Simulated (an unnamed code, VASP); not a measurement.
# HfWS4 in VASP and in the unnamed code

```
CELL_PARAMETERS angstrom
6.34449 0.00000 0.00000
-3.17224 5.49449 0.00000
0.00000 0.00000 3.22755
ATOMIC_POSITIONS crystal
Hf 0.66667 0.33333 0.00000
W 0.00000 0.00000 0.00000
S 0.33333 0.66667 0.00000
S 0.67929 0.83964 0.50000
S 0.16036 0.83964 0.50000
S 0.16036 0.32071 0.50000
```

Change from the starting cell: species swapped into the PrCu4Pd type (P-6m2, No. 187).

Alike in both runs: functional PBE; k mesh 6 × 6 × 12; occupations gaussian, width 0.1 eV; no spin polarisation.

The unnamed code relaxed the structure, and its values are those at the end. VASP's run is a single point on that final structure, the one shown.

|  | VASP | unnamed code |
| --- | --- | --- |
| version | VASP 6.6.1 | unnamed code |
| potentials or method | VASP PAW PBE potentials, release 64 (Hf_pv, W_sv, S) | scalar-relativistic, plane waves, PAW |
| plane-wave cutoff (eV) | 520 | 420 |
| valence electrons in the cell | 48 | 64 |

The unnamed code gave:

```
gap on the k mesh at the Fermi level (eV) : none
pressure (GPa)                            : 0.0
rms of the force components (eV/Å)        : 0.000
```

**Question.** What did VASP give for the same quantities?

**Answer.** gap on the k mesh at the Fermi level (eV): none; pressure (GPa): -0.1; rms of the force components (eV/Å): 0.008.

A gap of «none» marks a metal or a gap that the smearing closes. VASP's potentials hold 48 valence electrons a cell and the unnamed code's 64, so a difference there can come from the potentials and not from the codes.

Neither program's run includes spin-orbit coupling.

Time and hardware:

- unnamed code: 221 s of wall time on 1 thread of an Intel Xeon at 2.5 GHz (Skylake/Cascade Lake), started by `dft run input.yaml --threads 1 --pin off --max-ram 2560MiB --backend cpu --events-out ev --progress --plain --runs-dir out`.

Each time is that of a single run on a shared host, so it is rough. The unnamed code's time covers its whole relaxation, of 4 steps. The unnamed code was a development build. These times show the scale of the cost.
